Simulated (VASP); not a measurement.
# TiO2 (P4_2/mnm) in VASP: notebook, part 2 of 2

VASP 6.6.1. Earlier steps stand in the parts before.

### 3 Single point, PBE

INCAR

```
SYSTEM = TiO2
ALGO     = Normal         ! electronic algorithm
EDIFF    = 1E-6           ! SCF threshold, eV
ENCUT    = 600            ! plane-wave cutoff, eV
GGA      = PE             ! functional
GGA_COMPAT= .FALSE.      
ISIF     = 2              ! what is computed and relaxed
ISMEAR   = 0              ! smearing method
LASPH    = .TRUE.         ! aspherical terms in the spheres
LCHARG   = .TRUE.         ! write CHGCAR
LELF     = .TRUE.         ! ELF
LREAL    = .FALSE.        ! projectors in reciprocal space
LVHAR    = .TRUE.       
LWAVE    = .FALSE.        ! write WAVECAR
NBANDS   = 33             ! bands
NELM     = 120            ! most SCF steps
PREC     = Accurate       ! precision mode
SIGMA    = 0.02           ! smearing width, eV
```

KPOINTS

```
k-points
0
G
  6 6 10
  0 0 0
```

POSCAR

```
TiO2
1.0
    4.6435666772      0.0000000000      0.0000000000
    0.0000000000      4.6435666772      0.0000000000
    0.0000000000      0.0000000000      2.9636457678
Ti O
2 4
Direct
    0.0000000000      0.0000000000      0.0000000000
    0.5000000000      0.5000000000      0.5000000000
    0.3051199244      0.3051199244      0.0000000000
    0.6948800756      0.6948800756      0.0000000000
    0.1948800756      0.8051199244      0.5000000000
    0.8051199244      0.1948800756      0.5000000000
```

Potentials or basis: VASP PAW PBE potentials, release 64 (Ti_sv, O).

Command:

```console
$ cat potpaw_PBE.64/Ti_sv/POTCAR potpaw_PBE.64/O/POTCAR > POTCAR
$ mpirun -np 1 vasp_std > vasp.out
```

OUTCAR:

```text
SYSTEM = TiO2
   EDIFF = 1E-6
   ENCUT = 600
   GGA = PE
   ISIF = 2
   ISMEAR = 0
   LASPH = .TRUE.
   LREAL = .FALSE.
   NELM = 120
   PREC = Accurate

 ion  position               nearest neighbor table
   1  0.000  0.000  0.000-   5 1.96   6 1.96   5 1.96   6 1.96   3 2.00   4 2.00
   2  0.500  0.500  0.500-   3 1.96   4 1.96   3 1.96   4 1.96   5 2.00   6 2.00
   3  0.305  0.305  0.000-   2 1.96   2 1.96   1 2.00
   4  0.695  0.695  0.000-   2 1.96   2 1.96   1 2.00
   5  0.195  0.805  0.500-   1 1.96   1 1.96   2 2.00
   6  0.805  0.195  0.500-   1 1.96   1 1.96   2 2.00

  LATTYP: Found a simple tetragonal cell.
 ALAT       =     4.6435666772
 C/A-ratio  =     0.6382261683

  Lattice vectors:

 A1 = (   4.6435666772,   0.0000000000,   0.0000000000)
 A2 = (   0.0000000000,   4.6435666772,   0.0000000000)
 A3 = (   0.0000000000,   0.0000000000,   2.9636457678)

Analysis of symmetry for initial positions (statically):
=====================================================================
 Subroutine PRICEL returns:
 Original cell was already a primitive cell.

[... 176 lines left out ...]
  free energy    TOTEN  =       -53.68460207 eV

  energy without entropy =      -53.68460207  energy(sigma->0) =      -53.68460207

 E-fermi :   4.6945     XC(G=0): -11.2843

 val. band max:        4.5744086698   @ k =   0.0000   0.0000   0.0000
 cond. band min:       6.4097484399   @ k =   0.0000   0.0000   0.0000
 fundamental gap:      1.8353397701
 Fermi energy:         4.6945374816

 k-point     1 :       0.0000    0.0000    0.0000
  band No.  band energies     occupation
      1     -52.3844      2.00000
      2     -52.3697      2.00000
      3     -28.6715      2.00000
      4     -28.6715      2.00000
      5     -28.5217      2.00000
      6     -28.5217      2.00000
[... 853 lines left out ...]
     32       9.7598      0.00000
     33      10.9123      0.00000

 [... further k-points ...]
[... 5 lines left out ...]
  --------------------------------------------------------------------------------------
  -------------------------------------------------------------------------------------
  Total        0.1275876      0.1275876      0.2599557      0.0000000      0.0000000      0.0000000
  in kB        3.1988173      3.1988173      6.5174884      0.0000000      0.0000000      0.0000000
  external PRESSURE =       4.3050410 kB  Pullay stress =       0.0000000 kB

 VOLUME and BASIS-vectors are now :
 -----------------------------------------------------------------------------
  energy-cutoff  :      600.00
  volume of cell :       63.90
      direct lattice vectors                 reciprocal lattice vectors
     4.643566677  0.000000000  0.000000000     0.215351705  0.000000000  0.000000000
     0.000000000  4.643566677  0.000000000     0.000000000  0.215351705  0.000000000
     0.000000000  0.000000000  2.963645768     0.000000000  0.000000000  0.337422242

 POSITION                                       TOTAL-FORCE (eV/Angst)
 -----------------------------------------------------------------------------------
      0.00000      0.00000      0.00000         0.000000      0.000000      0.000000
      2.32178      2.32178      1.48182         0.000000      0.000000      0.000000
      1.41684      1.41684      0.00000        -0.018064     -0.018064      0.000000
      3.22672      3.22672      0.00000         0.018064      0.018064      0.000000
      0.90494      3.73863      1.48182         0.018064     -0.018064      0.000000
      3.73863      0.90494      1.48182        -0.018064      0.018064      0.000000
 -----------------------------------------------------------------------------------
    total drift:                               -0.000000      0.000000     -0.000000

  FREE ENERGIE OF THE ION-ELECTRON SYSTEM (eV)
  ---------------------------------------------------
  free  energy   TOTEN  =       -53.6846020682 eV

  energy  without entropy=      -53.6846020682  energy(sigma->0) =      -53.68460207
```

OSZICAR:

```text
N       E                     dE             d eps       ncg     rms          rms(c)
DAV:   1     0.693570918931E+03    0.69357E+03   -0.26317E+04  3960   0.189E+03
DAV:   2     0.375603665333E+02   -0.65601E+03   -0.60825E+03  4299   0.541E+02
DAV:   3    -0.658854489299E+02   -0.10345E+03   -0.10059E+03  5380   0.199E+02
DAV:   4    -0.710943608760E+02   -0.52089E+01   -0.51951E+01  5747   0.435E+01
DAV:   5    -0.713192848740E+02   -0.22492E+00   -0.22488E+00  5380   0.739E+00    0.308E+01
DAV:   6    -0.541106530604E+02    0.17209E+02   -0.76254E+01  5120   0.878E+01    0.114E+01
DAV:   7    -0.540240832838E+02    0.86570E-01   -0.14291E+01  4993   0.342E+01    0.907E+00
DAV:   8    -0.539481364470E+02    0.75947E-01   -0.48113E-01  4833   0.472E+00    0.789E+00
DAV:   9    -0.539697152230E+02   -0.21579E-01   -0.20140E+00  5073   0.161E+01    0.479E+00
DAV:  10    -0.536897095783E+02    0.28001E+00   -0.11323E+00  5051   0.101E+01    0.738E-01
DAV:  11    -0.536850891773E+02    0.46204E-02   -0.49945E-02  5110   0.187E+00    0.380E-01
DAV:  12    -0.536857980036E+02   -0.70883E-03   -0.48157E-03  4802   0.792E-01    0.286E-01
DAV:  13    -0.536846112043E+02    0.11868E-02   -0.27349E-03  5367   0.460E-01    0.520E-02
DAV:  14    -0.536846395626E+02   -0.28358E-04   -0.16850E-04  4690   0.104E-01    0.515E-02
DAV:  15    -0.536846014763E+02    0.38086E-04   -0.92707E-05  5384   0.874E-02    0.677E-03
DAV:  16    -0.536846030718E+02   -0.15955E-05   -0.63164E-06  4167   0.212E-02    0.991E-03
DAV:  17    -0.536846020105E+02    0.10613E-05   -0.29216E-06  3648   0.175E-02    0.147E-03
DAV:  18    -0.536846020682E+02   -0.57678E-07   -0.60520E-07  2403   0.613E-03
   1 F= -.53684602E+02 E0= -.53684602E+02  d E =-.672927E-20
```

stdout:

```text
POSCAR found type information on POSCAR TiO
 POSCAR found :  2 types and       6 ions
 scaLAPACK will be used
 LDA part: xc-table for (Slater+PW92), standard interpolation
 POSCAR, INCAR and KPOINTS ok, starting setup
 FFT: planning ... GRIDC
 FFT: planning ... GRID_SOFT
 FFT: planning ... GRID
 WAVECAR not read
 entering main loop
```

Wall time 3.6 min (1 thread of Intel Xeon 8481C, shared host); peak memory 0.26 GiB.

Results:

| Item | Value |
| --- | --- |
| Free energy | -53.6846 eV |
| Pressure | 0.4 GPa |
| Largest force | 0.026 eV/Å |
| Band gap on the k mesh | 1.84 eV |

Forces in eV/Å, atoms in the order of the input:
```
Ti   0.000  0.000  0.000
Ti   0.000  0.000  0.000
O   -0.018 -0.018  0.000
O    0.018  0.018  0.000
O    0.018 -0.018  0.000
O   -0.018  0.018  0.000
```
